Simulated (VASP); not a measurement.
Runs of VASP 6.6.1 on AlCu3. The structure is that of space group Pm-3m (No. 221), or close to it. The cells are those of the table. 

```csv
cell,gap on the mesh (eV),pressure (GPa),largest force (eV/Å)
"a = 3.679 Å, 4 atoms",none,(a),(b)
"a = 3.559 Å, 4 atoms",none,5.0,-
"a = 3.649 Å, 4 atoms",none,-6.6,0.21
"a = 3.499 Å, 4 atoms",none,15.9,-
```

Alike in all rows: task single point; level LDA; potentials or basis VASP PAW LDA potentials, release 64 (Al, Cu); no spin polarisation; k mesh 12 × 12 × 12; cutoff (eV) 520; smearing gaussian 0.15 eV.

Question: Fill in the values left out.

Answer: (a) -9.5; (b) 0.47.

A gap of «none» marks levels without a gap at the run's occupations.

Cost: 4 timed runs behind this (LDA single point) needed 38 s to 2.5 min of wall time each, on one MPI rank of Intel Xeon Platinum 8488C (Sapphire Rapids) or Intel Xeon Platinum 8559C (Emerald Rapids). Shared hosts.
